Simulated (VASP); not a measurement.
**Al15N15O (a cell with a defect): single point with PBE**

Al15N15O (a cell with a defect):

```
CELL_PARAMETERS angstrom
6.25951 0.00000 0.00000
-3.12976 5.42090 0.00000
0.00000 0.00000 10.03481
ATOMIC_POSITIONS crystal
Al 0.33374 0.16691 0.25183
Al 0.32940 0.17067 0.74828
Al 0.16525 0.33468 0.99747
Al 0.33654 0.66609 0.25417
Al 0.16993 0.83208 0.49907
Al 0.33063 0.66488 0.74629
Al 0.16708 0.83457 0.00087
Al 0.83384 0.16361 0.25410
Al 0.66805 0.32997 0.49906
Al 0.83516 0.16936 0.74636
Al 0.66538 0.33307 0.00093
Al 0.83402 0.66648 0.25002
Al 0.66838 0.83121 0.50298
Al 0.83304 0.66709 0.74927
Al 0.66587 0.83419 0.99879
O 0.34421 0.15598 0.43364
N 0.16875 0.33139 0.19041
N 0.33204 0.16764 0.94093
N 0.16560 0.33448 0.70382
N 0.35386 0.69910 0.43714
N 0.16870 0.83273 0.19055
N 0.33191 0.67133 0.94030
N 0.16783 0.83659 0.68841
N 0.79939 0.14491 0.43681
N 0.66800 0.33220 0.19049
N 0.82851 0.16809 0.94041
N 0.66363 0.33222 0.68846
N 0.83444 0.66542 0.43967
N 0.66983 0.83016 0.18700
N 0.83246 0.66762 0.93955
N 0.66787 0.83195 0.69332
```

```
Program             : VASP 6.6.1
Task                : single point
Functional          : PBE
Potentials or basis : VASP PAW PBE potentials, release 64 (Al, O, N)
Cutoff              : 520 eV
k mesh              : 1 × 1 × 1, shifted
Occupations         : gaussian, width 0.01 eV
Spin                : collinear spin
Fixed moment        : 1 μB
```

```yaml
Largest_force: 0.026 eV/Å
Net_moment: 1.00 μB per cell
Site_moments: Al -0.00, +0.00, -0.01 (each value once); O +0.00; N +0.01, +0.17, +0.23, +0.00, -0.00, +0.22 (each value once) μB
Valence_electrons_inside_the_program's_atomic_spheres: Al 0.80, 0.82, 0.81, 0.84 (each value once); O 5.13; N 3.83, 3.84, 3.80, 3.85, 3.86 (each value once)
```

Forces on the atoms (eV/Å):
```
Al  -0.002  0.001 -0.001
Al  -0.015  0.008  0.000
Al  -0.006  0.004 -0.001
Al   0.004  0.002 -0.006
Al  -0.002 -0.021  0.013
Al   0.000 -0.014  0.008
Al  -0.006  0.000  0.002
Al   0.001 -0.006 -0.006
Al   0.018  0.013  0.013
Al   0.012  0.008  0.008
Al  -0.004  0.006  0.002
Al   0.004 -0.001  0.009
Al  -0.003  0.001  0.006
Al   0.002  0.000  0.006
Al   0.001 -0.001 -0.005
O    0.004 -0.003 -0.008
N   -0.008  0.004  0.003
N    0.007 -0.004 -0.003
N    0.003 -0.002  0.002
N    0.008  0.014 -0.001
N   -0.001 -0.003 -0.003
N    0.004  0.000 -0.003
N   -0.003  0.000 -0.006
N   -0.008 -0.013 -0.001
N    0.002  0.001 -0.003
N    0.002 -0.004 -0.004
N   -0.002  0.002 -0.006
N   -0.005  0.002 -0.003
N   -0.005  0.004  0.005
N   -0.001  0.000 -0.001
N   -0.002  0.001 -0.016
```

Run time: 5.4 min on 1 thread of Intel Xeon 8259CL, with other jobs on the host, peak memory 0.54 GiB.

Caveat: the cell carries a net charge on a neutralising background, which shifts energy and pressure; the total moment is fixed, so each spin has its own Fermi level and the state may be an excited one.
